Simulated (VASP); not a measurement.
**KSi2: single point with PBE**

Crystal: KSi2.

```xyz
6
Lattice="4.3704 0.0000 0.0000 0.0000 5.1922 0.0000 0.0000 0.0000 9.2370" Properties=species:S:1:pos:R:3 pbc="T T T"
K     2.1852    0.0000    6.7077
K     2.1852    0.0000    2.0892
Si    1.0947    2.2916    9.0182
Si    3.2756    2.9007    9.0182
Si    1.0947    2.9007    4.3997
Si    3.2756    2.2916    4.3997
```

The cell was generated, and may not be a known phase.

```yaml
Program: VASP 6.6.1
Task: single point
Functional: PBE
Potentials_or_basis: VASP PAW PBE potentials, release 64 (K_sv, Si)
Cutoff: 520 eV
k_mesh: 4 × 4 × 4
Occupations: gaussian, width 0.1 eV
Spin: no spin polarisation
```

| Item | Value |
| --- | --- |
| Pressure | 0.0 GPa |
| Largest force | 0.005 eV/Å |
| Band gap on the k mesh | zero (bands 17 and 18 overlap by 1.68 eV) |

Forces on the atoms (eV/Å):
```
K    0.000  0.000  0.002
K    0.000  0.000  0.002
Si  -0.005  0.002 -0.001
Si   0.005 -0.002 -0.001
Si  -0.005 -0.002 -0.001
Si   0.005  0.002 -0.001
```

Stress tensor (GPa, compression positive):
```
-0.06  0.00  0.00
 0.00  0.01  0.00
 0.00  0.00  0.04
```

Levels at points of the mesh, in eV from the Fermi level:
| k point | band 15 | band 16 | band 17 | band 18 | band 19 | band 20 | band 21 | band 22 |
| --- | --- | --- | --- | --- | --- | --- | --- | --- |
| (0.00, 0.00, 0.00) | -2.40 | -0.89 | -0.22 | -0.08 | 0.93 | 1.90 | 2.80 | 3.46 |
| (0.50, 0.00, 0.00) | -0.34 | -0.20 | -0.16 | 0.06 | 0.75 | 0.75 | 3.37 | 3.54 |
| (0.00, 0.50, 0.00) | -2.18 | -0.98 | -0.41 | -0.28 | 1.93 | 2.76 | 2.91 | 3.30 |
| (0.50, 0.50, 0.00) | -0.84 | -0.64 | -0.60 | -0.43 | 0.53 | 0.91 | 4.00 | 4.21 |
| (0.00, 0.00, 0.50) | -1.91 | -1.91 | -0.15 | -0.15 | 1.41 | 1.41 | 3.61 | 3.61 |
| (0.50, 0.00, 0.50) | -0.21 | -0.21 | -0.07 | -0.07 | -0.04 | -0.04 | 3.60 | 3.60 |
| (0.00, 0.50, 0.50) | -1.67 | -1.67 | -0.38 | -0.38 | 2.69 | 2.69 | 2.85 | 2.85 |
| (0.50, 0.50, 0.50) | -0.89 | -0.89 | -0.01 | -0.01 | 0.02 | 0.02 | 4.63 | 4.63 |

Wall time 5 min on 1 thread of Intel Xeon 8259CL, with other jobs on the host, peak memory 0.36 GiB.
